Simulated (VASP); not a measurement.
Here is a VASP 6.6.1 calculation.

Contents of INCAR:

```
SYSTEM = Mo
ALGO = Normal
EDIFF = 1E-6
ENCUT = 520
GGA = PE
ISIF = 2
ISMEAR = -1
LASPH = .TRUE.
LCHARG = .TRUE.
LELF = .TRUE.
LREAL = .FALSE.
LVHAR = .TRUE.
LWAVE = .FALSE.
NBANDS = 21
NELM = 80
PREC = Accurate
SIGMA = 0.05
```

File KPOINTS:

```
k-points
0
G
  11 11 11
  0 0 0
```

File POSCAR:

```
Mo
1.0
    0.0000000000      2.7958218595      2.7958218595
    2.7958218595      0.0000000000      2.7958218595
    2.7958218595      2.7958218595      0.0000000000
Mo
2
Direct
    0.0000000000      0.0000000000      0.0000000000
    0.2500000000      0.2500000000      0.2500000000
```

Potentials or basis: VASP PAW PBE potentials, release 64 (Mo_sv).

Command:

```console
$ cat potpaw_PBE.64/Mo_sv/POTCAR > POTCAR
$ mpirun -np 1 vasp_std > vasp.out
```

(1) Predict the pressure.

(2) Predict the band gap on the k mesh.

Results:

(1) 6.5 GPa.

(2) zero (bands 14 and 15 overlap by 0.44 eV).

Caveat: the cell stands under pressure.

The PBE single point behind this (2 atoms in its input) took 52 s on one MPI rank of Intel Xeon 8259CL. The host was shared, so the time is rough.
